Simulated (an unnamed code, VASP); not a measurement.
Two plane-wave programs on W4Se3

```
W Se
1.0
     5.05516    0.00000    0.00000
     0.00000    5.05516    0.00000
     0.00000    0.00000    5.05516
W Se
4 3
Direct
  0.50000 0.00000 0.00000
  0.00000 0.50000 0.00000
  0.00000 0.00000 0.50000
  0.50000 0.50000 0.50000
  0.00000 0.50000 0.50000
  0.50000 0.00000 0.50000
  0.50000 0.50000 0.00000
```

Change from the starting cell: ordered vacancies on the anion sites of rock salt (Pm-3m, No. 221).

Alike in both runs: task relaxation of cell and atoms; functional PBE; k mesh 8 × 8 × 8; occupations gaussian, width 0.1 eV; no spin polarisation.

|  | VASP | unnamed code |
| --- | --- | --- |
| version | VASP 6.6.1 | unnamed code |
| potentials or method | VASP PAW PBE potentials, release 64 (W_sv, Se) | scalar-relativistic, plane waves, PAW |
| plane-wave cutoff (eV) | 600 | 420 |
| valence electrons in the cell | 74 | 104 |

```csv
,VASP,unnamed code,unnamed code less VASP
"gap on the k mesh at the Fermi level, each at its own relaxed structure (eV)",none,none,-
relaxed volume (Å³/atom),18.48,18.43,-0.048
relaxed length of the cell vector where the two differ most in proportion (Å),5.057,5.053,-0.0044
```

A gap of «none» marks a metal or a gap that the smearing closes. VASP's potentials hold 74 valence electrons a cell and the unnamed code's 104, so a difference there can come from the potentials and not from the codes.

Spin-orbit coupling is off throughout.

Run times:

|  | VASP | unnamed code |
| --- | --- | --- |
| wall time | not given | 136 s |
| run on | 1 core | 1 thread |
| processor | AMD EPYC 9R45 (Zen 5) | Intel Xeon at 2.5 GHz (Skylake/Cascade Lake) |
| launch command | `mpirun -np 1 vasp_std > vasp.out` | `dft run input.yaml --threads 1 --pin off --max-ram 2560MiB --backend cpu --events-out ev --progress --plain --runs-dir out` |

Each run was timed once on a host shared with other jobs, which can slow it. The unnamed code's time covers its whole relaxation, of 4 steps. The unnamed code was a development build.
